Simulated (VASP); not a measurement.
# SiRu (Pm-3m) in VASP: single point with PBEsol

Aim: the single point of SiRu with PBEsol.

All numbers are computed with VASP 6.6.1; they aren't measurements. Logs are shortened: lines on timing, memory, paths and dates and some standing lists are left out, and cuts for length are marked.

## 1. The cell of the first run

The structure is cubic, space group Pm-3m (No. 221). The conventional cell has a = 2.910 Å, b = 2.910 Å, c = 2.910 Å, α = 90.00°, β = 90.00°, γ = 90.00°. Si (site symmetry m-3m) has 8 Ru at 2.52 Å and 6 Si at 2.91 Å within 3.3 Å. Ru (site symmetry m-3m) has 8 Si at 2.52 Å and 6 Ru at 2.91 Å within 3.3 Å.

## 2. Single point, PBEsol

Input file INCAR:

```
SYSTEM = SiRu
PREC     = Accurate       ! precision mode
ENCUT    = 520            ! plane-wave cutoff, eV
EDIFF    = 1E-6           ! SCF threshold, eV
ISMEAR   = -1             ! smearing method
SIGMA    = 0.15           ! smearing width, eV
LREAL    = .False.        ! projectors in reciprocal space
LASPH    = .True.         ! aspherical terms in the spheres
NELM     = 100            ! most SCF steps
ALGO     = Normal         ! electronic algorithm
ISIF     = 2              ! what is computed and relaxed
LWAVE    = .False.        ! write WAVECAR
LCHARG   = .False.        ! write CHGCAR
GGA      = PS             ! functional
NBANDS   = 16             ! bands
```

Input file KPOINTS:

```
Automatic mesh
0
Gamma
  14 14 14
  0 0 0
```

Input file POSCAR:

```
SiRu
1.0
    2.9103721574      0.0000000000      0.0000000000
    0.0000000000      2.9103721574      0.0000000000
    0.0000000000      0.0000000000      2.9103721574
Si Ru
1 1
Direct
    0.5000000000      0.5000000000      0.5000000000
    0.0000000000      0.0000000000      0.0000000000
```

Potentials or basis: VASP PAW PBE potentials, release 64 (Si, Ru_pv).

Launch:

```console
$ cat potpaw_PBE.64/Si/POTCAR potpaw_PBE.64/Ru_pv/POTCAR > POTCAR
$ mpirun -np 1 vasp_std > vasp.out
```

OUTCAR:

```text
SYSTEM = SiRu
   PREC = Accurate
   ENCUT = 520
   EDIFF = 1E-6
   ISMEAR = -1
   LREAL = .False.
   LASPH = .True.
   NELM = 100
   ISIF = 2
   GGA = PS

 ion  position               nearest neighbor table
   1  0.500  0.500  0.500-   2 2.52   2 2.52   2 2.52   2 2.52   2 2.52   2 2.52   2 2.52   2 2.52

   2  0.000  0.000  0.000-   1 2.52   1 2.52   1 2.52   1 2.52   1 2.52   1 2.52   1 2.52   1 2.52

  LATTYP: Found a simple cubic cell.
 ALAT       =     2.9103721574

  Lattice vectors:

 A1 = (   2.9103721574,   0.0000000000,   0.0000000000)
 A2 = (   0.0000000000,   2.9103721574,   0.0000000000)
 A3 = (   0.0000000000,   0.0000000000,   2.9103721574)

Analysis of symmetry for initial positions (statically):
=====================================================================
 Subroutine PRICEL returns:
 Original cell was already a primitive cell.

 Routine SETGRP: Setting up the symmetry group for a
 simple cubic supercell.

 Subroutine GETGRP returns: Found 48 space group operations
 (whereof 48 operations were pure point group operations)
 out of a pool of 48 trial point group operations.

The static configuration has the point symmetry O_h .

Analysis of symmetry for dynamics (positions and initial velocities):
=====================================================================
 Subroutine PRICEL returns:
 Original cell was already a primitive cell.

 Routine SETGRP: Setting up the symmetry group for a
 simple cubic supercell.

 Subroutine GETGRP returns: Found 48 space group operations
 (whereof 48 operations were pure point group operations)
 out of a pool of 48 trial point group operations.

The dynamic configuration has the point symmetry O_h .

 Subroutine INISYM returns: Found 48 space group operations
 (whereof 48 operations are pure point group operations),
 and found     1 'primitive' translations

----------------------------------------------------------------------------------------

                                     Primitive cell

  volume of cell :      24.6516

  direct lattice vectors                    reciprocal lattice vectors
     2.910372157  0.000000000  0.000000000     0.343598669  0.000000000  0.000000000
     0.000000000  2.910372157  0.000000000     0.000000000  0.343598669  0.000000000
     0.000000000  0.000000000  2.910372157     0.000000000  0.000000000  0.343598669

  length of vectors
     2.910372157  2.910372157  2.910372157     0.343598669  0.343598669  0.343598669

  position of ions in fractional coordinates (direct lattice)
     0.500000000  0.500000000  0.500000000
     0.000000000  0.000000000  0.000000000

  ion indices of the primitive-cell ions
   primitive index   ion index
                 1           1
                 2           2

----------------------------------------------------------------------------------------

 KPOINTS: Automatic mesh

Automatic generation of k-mesh.
 Grid dimensions read from file:
 generate k-points for:   14   14   14

 Generating k-lattice:

  Cartesian coordinates                     Fractional coordinates (reciprocal lattice)
     0.024542762  0.000000000  0.000000000     0.071428571  0.000000000  0.000000000
     0.000000000  0.024542762  0.000000000     0.000000000  0.071428571  0.000000000
     0.000000000  0.000000000  0.024542762     0.000000000  0.000000000  0.071428571

  Length of vectors
     0.024542762  0.024542762  0.024542762

  Shift w.r.t. Gamma in fractional coordinates (k-lattice)
     0.000000000  0.000000000  0.000000000

 Subroutine IBZKPT returns following result:
 ===========================================

 Found    120 irreducible k-points:

 Following reciprocal coordinates:
            Coordinates               Weight
  0.000000  0.000000  0.000000      1.000000
  0.071429  0.000000  0.000000      6.000000
  0.142857  0.000000  0.000000      6.000000
  0.214286  0.000000  0.000000      6.000000
  0.285714  0.000000  0.000000      6.000000
  0.357143  0.000000  0.000000      6.000000
[... 16 lines left out ...]
  0.285714  0.214286  0.000000     24.000000
  0.357143  0.214286  0.000000     24.000000
 [... further k-points ...]
   k-points           NKPTS =    120   k-points in BZ     NKDIM =    120   number of bands    NBANDS=     16
   number of dos      NEDOS =    301   number of ions     NIONS =      2
   total plane-waves  NPLWV =  13824
   dimension x,y,z NGX =    24 NGY =   24 NGZ =   24
   dimension x,y,z NGXF=    48 NGYF=   48 NGZF=   48
   ions per type =               1   1
   NGX,Y,Z   is equivalent  to a cutoff of  13.71, 13.71, 13.71 a.u.
   NGXF,Y,Z  is equivalent  to a cutoff of  27.42, 27.42, 27.42 a.u.
 SYSTEM =  SiRu
   PREC   = accura    normal or accurate (medium, high low for compatibility)
   ISTART =      0    job   : 0-new  1-cont  2-samecut
   ICHARG =      2    charge: 1-file 2-atom 10-const
   ISPIN  =      1    spin polarized calculation?
   LNONCOLLINEAR =      F non collinear calculations
   LSORBIT =      F    spin-orbit coupling
   LASPH  =      T    aspherical Exc in radial PAW
   ENCUT  =  520.0 eV  38.22 Ry    6.18 a.u.   5.41  5.41  5.41*2*pi/ulx,y,z
   NELM   =    100;   NELMIN=  2; NELMDL= -5     # of ELM steps
   EDIFF  = 0.1E-05   stopping-criterion for ELM
   LREAL  =      F    real-space projection
   EDIFFG = 0.1E-04   stopping-criterion for IOM
   NSW    =      0    number of steps for IOM
   IBRION =     -1    ionic relax: 0-MD 1-quasi-New 2-CG
   NFREE  =      0    steps in history (QN), initial steepest desc. (CG)
   ISIF   =      2    stress and relaxation
   ISYM   =      2    0-nonsym 1-usesym 2-fastsym
   POTIM  = 0.5000    time-step for ionic-motion
   TEBEG  =    0.0;   TEEND  =   0.0 temperature during run
   PSTRESS=    0.0 pullay stress
   NELECT =      18.0000    total number of electrons
   NUPDOWN=      -1.0000    fix difference up-down
   EMIN   =  10.00;   EMAX   =-10.00  energy-range for DOS
   EFERMI =   0.00;   METHOD = LEGACY
   ISMEAR =    -1;   SIGMA  =   0.15  broadening in eV -4-tet -1-fermi 0-gaus
   EFERMI_NEDOS =   21; number of points for ismear=-14 and -15
   IALGO  =     38    algorithm
   IMIX   =      4    mixing-type and parameters
     AMIX     =   0.40;   BMIX     =  1.00
     AMIX_MAG =   1.60;   BMIX_MAG =  1.00
  volume/ion in A,a.u.               =      12.33        83.18
  Fermi-wavevector in a.u.,A,eV,Ry     =   1.474180  2.785796 29.568266  2.173206
  Thomas-Fermi vector in A             =   2.588983
   LORBIT       =      0    0 simple, 1 ext, 2 COOP (PROOUT), +10 PAW based schemes
   GGA     = PS    functional components
   LHFCALC =     F    Hartree Fock is set to
   AEXX    =    0.0000 exact exchange contribution
   IVDW    =     0    specifies the selected vdW correction
   LEPSILON=     F    determine dielectric tensor
   LRPA    =     F    only Hartree local field effects (RPA)
 non-spin polarized calculation
  energy-cutoff  :      520.00
  volume of cell :       24.65
 maximum number of plane-waves:       691
 NGX is ok and might be reduce to    24
   NGX = 11   NGY = 11   NGZ = 11

 number of electron      18.0000002 magnetization

 Free energy of the ion-electron system (eV)
  ---------------------------------------------------
  ext. energy  EPLUGINS =         0.00000000
  ---------------------------------------------------
  free energy    TOTEN  =       -17.36003844 eV

  energy without entropy =      -17.33483926  energy(sigma->0) =      -17.34743885

 E-fermi :  13.5405     XC(G=0): -13.3851

 val. band max:       13.5134752627   @ k =   0.5000   0.3571   0.2857
 cond. band min:      13.5959862748   @ k =   0.5000   0.5000   0.4286
 fundamental gap:      0.0825110121
 Fermi energy:        13.5404870725

 k-point     1 :       0.0000    0.0000    0.0000
  band No.  band energies     occupation
      1     -29.3717      2.00000
      2     -29.3717      2.00000
      3     -29.3717      2.00000
      4       0.1732      2.00000
      5       8.2253      2.00000
      6       8.2253      2.00000
[... 8 lines left out ...]
     15      24.3117      0.00000
     16      25.0730      0.00000

 k-point     2 :       0.0714    0.0000    0.0000
  band No.  band energies     occupation
      1     -29.3864      2.00000
      2     -29.3704      2.00000
      3     -29.3704      2.00000
      4       0.2742      2.00000
      5       8.2365      2.00000
      6       8.2670      2.00000
[... 8 lines left out ...]
     15      24.3174      0.00000
     16      25.4088      0.00000

 k-point     3 :       0.1429    0.0000    0.0000
  band No.  band energies     occupation
      1     -29.4272      2.00000
      2     -29.3668      2.00000
      3     -29.3668      2.00000
      4       0.5729      2.00000
      5       8.2177      2.00000
      6       8.3870      2.00000
[... 8 lines left out ...]
     15      24.3256      0.00000
     16      26.5513      0.00000

 k-point     4 :       0.2143    0.0000    0.0000
  band No.  band energies     occupation
      1     -29.4859      2.00000
      2     -29.3616      2.00000
      3     -29.3616      2.00000
      4       1.0568      2.00000
      5       8.0224      2.00000
      6       8.5700      2.00000
[... 8 lines left out ...]
     15      24.3317      0.00000
     16      28.3428      0.00000

 k-point     5 :       0.2857    0.0000    0.0000
  band No.  band energies     occupation
      1     -29.5505      2.00000
      2     -29.3558      2.00000
      3     -29.3558      2.00000
      4       1.7068      2.00000
      5       7.5020      2.00000
      6       8.7886      2.00000
[... 8 lines left out ...]
     15      24.3354      0.00000
     16      26.8904      0.00000

 k-point     6 :       0.3571    0.0000    0.0000
  band No.  band energies     occupation
      1     -29.6082      2.00000
      2     -29.3506      2.00000
      3     -29.3506      2.00000
      4       2.4955      2.00000
      5       6.6732      2.00000
      6       9.0025      2.00000
[... 8 lines left out ...]
     15      24.3333      0.00000
     16      25.4038      0.00000
[... 267 lines left out ...]
 k-point    21 :       0.5000    0.1429    0.0000
  band No.  band energies     occupation
      1     -29.6544      2.00000
      2     -29.3984      2.00000
      3     -29.3409      2.00000
      4       3.9977      2.00000
      5       5.4872      2.00000
      6       9.4454      2.00000
[... 8 lines left out ...]
     15      23.9374      0.00000
     16      24.3267      0.00000

 k-point    22 :       0.2143    0.2143    0.0000
  band No.  band energies     occupation
      1     -29.4775      2.00000
      2     -29.4697      2.00000
      3     -29.3516      2.00000
      4       1.8397      2.00000
      5       8.2103      2.00000
      6       8.5833      2.00000
[... 8 lines left out ...]
     15      25.8465      0.00000
     16      26.0102      0.00000

 k-point    23 :       0.2857    0.2143    0.0000
  band No.  band energies     occupation
      1     -29.5372      2.00000
      2     -29.4663      2.00000
      3     -29.3458      2.00000
      4       2.3965      2.00000
      5       7.7441      2.00000
      6       8.7827      2.00000
[... 8 lines left out ...]
     15      24.6236      0.00000
     16      26.3328      0.00000

 k-point    24 :       0.3571    0.2143    0.0000
  band No.  band energies     occupation
      1     -29.5936      2.00000
      2     -29.4601      2.00000
      3     -29.3406      2.00000
      4       3.0394      2.00000
      5       7.0480      2.00000
      6       9.0491      2.00000
[... 8 lines left out ...]
     15      24.3275      0.00000
     16      25.6723      0.00000

 [... further k-points ...]

------------------------ aborting loop because EDIFF is reached ----------------------------------------

  FORCE on cell =-STRESS in cart. coord.  units (eV):
  Direction    XX          YY          ZZ          XY          YZ          ZX
  --------------------------------------------------------------------------------------
  -------------------------------------------------------------------------------------
  Total        0.0320784      0.0320784      0.0320784      0.0000000     -0.0000000      0.0000000
  in kB        2.0848613      2.0848613      2.0848613      0.0000000     -0.0000000      0.0000000
  external PRESSURE =       2.0848613 kB  Pullay stress =       0.0000000 kB

 VOLUME and BASIS-vectors are now :
 -----------------------------------------------------------------------------
  energy-cutoff  :      520.00
  volume of cell :       24.65
      direct lattice vectors                 reciprocal lattice vectors
     2.910372157  0.000000000  0.000000000     0.343598669  0.000000000  0.000000000
     0.000000000  2.910372157  0.000000000     0.000000000  0.343598669  0.000000000
     0.000000000  0.000000000  2.910372157     0.000000000  0.000000000  0.343598669

 POSITION                                       TOTAL-FORCE (eV/Angst)
 -----------------------------------------------------------------------------------
      1.45519      1.45519      1.45519         0.000000      0.000000      0.000000
      0.00000      0.00000      0.00000         0.000000      0.000000      0.000000
 -----------------------------------------------------------------------------------
    total drift:                                0.000000      0.000000      0.000000

  FREE ENERGIE OF THE ION-ELECTRON SYSTEM (eV)
  ---------------------------------------------------
  free  energy   TOTEN  =       -17.3600384356 eV

  energy  without entropy=      -17.3348392617  energy(sigma->0) =      -17.34743885
```

Wall time 14 s (1 thread of Intel Xeon 6975P-C (Granite Rapids), shared host); peak memory 0.17 GiB.

Results:

```
Free energy            : -17.3600 eV
Pressure               : 0.2 GPa
Band gap on the k mesh : zero (band 9 reaches 14.24 eV, above the bottom of band 10 at 13.28 eV)
```

Levels at points of the mesh, in eV from the Fermi level:
```tsv
k point	band 5	band 6	band 7	band 8	band 9	band 10	band 11	band 12	band 13	band 14
(0.00, 0.00, 0.00)	-5.32	-5.32	-1.00	-1.00	-1.00	2.56	2.56	2.56	9.36	9.36
(0.50, 0.00, 0.00)	-8.50	-4.32	-3.46	-3.46	-0.65	1.09	5.30	8.89	8.89	9.32
(0.50, 0.50, 0.00)	-4.71	-4.38	-4.38	-2.61	-2.61	0.59	3.29	4.37	5.91	10.79
(0.50, 0.50, 0.50)	-7.27	-7.27	-3.26	0.70	0.70	2.68	2.68	2.68	6.44	6.44
```

Caveat: the PAW data sets were made with another functional, which shifts forces and pressure a little.
